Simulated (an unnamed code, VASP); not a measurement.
## One calculation of Te2Mo, two programs

```
Te Mo
1.0
     1.75261    3.03561    0.00000
    -1.75261    3.03561    0.00000
     0.00000    0.00000   13.75225
Te Mo
4 2
Direct
  0.33330 0.33340 0.62500
  0.66660 0.66670 0.12500
  0.33330 0.33340 0.87500
  0.66670 0.66670 0.37500
  0.33330 0.33340 0.25000
  0.66660 0.66670 0.75000
```

Alike in both runs: task single point; functional PBE0; k mesh 4 × 4 × 1; no spin polarisation.

```csv
,VASP,unnamed code
version,VASP 6.6.1,unnamed code
potentials or method,"VASP PAW PBE potentials, release 64 (Te, Mo_sv)",PAW plane waves
plane-wave cutoff (eV),520,420
occupations,"fermi-dirac, width 0.1 eV",fermi-dirac
valence electrons in the cell,52,92
```

|  | VASP | unnamed code | unnamed code less VASP |
| --- | --- | --- | --- |
| pressure (GPa) | 5.5 | 6.0 | +0.48 |
| traceless stress, the component that is largest in VASP (GPa) | 4.61 | 4.54 | -0.066 |
| rms of the force components (eV/Å) | 0.510 | 0.511 | +0.0011 |

Atom by atom the forces differ by 0.002 eV/Å (rms over components). VASP's potentials hold 52 valence electrons a cell and the unnamed code's 92, so a difference there can come from the potentials and not from the codes. The unnamed code's warnings: stress exchange threshold loose, stress scf threshold loose, structure snapped to symmetry.

The k mesh is coarse, so the values compare programs but aren't converged. Neither program's run includes spin-orbit coupling.

Time and hardware:

|  | VASP | unnamed code |
| --- | --- | --- |
| wall time | not given | 37 s |
| run on | 1 core | 2 threads |
| processor | Intel Xeon Platinum 8259CL (Skylake/Cascade Lake) | Arm Neoverse V2 |
| launch command | `mpirun -np 1 vasp_std > vasp.out` | `dft run input.yaml --threads 2 --pin off --max-ram 5120MiB --backend cpu --events-out ev --progress --plain --runs-dir out` |

Each time is that of a single run on a shared host, so it is rough. A time includes anything else that the run computed. The unnamed code was a development build.
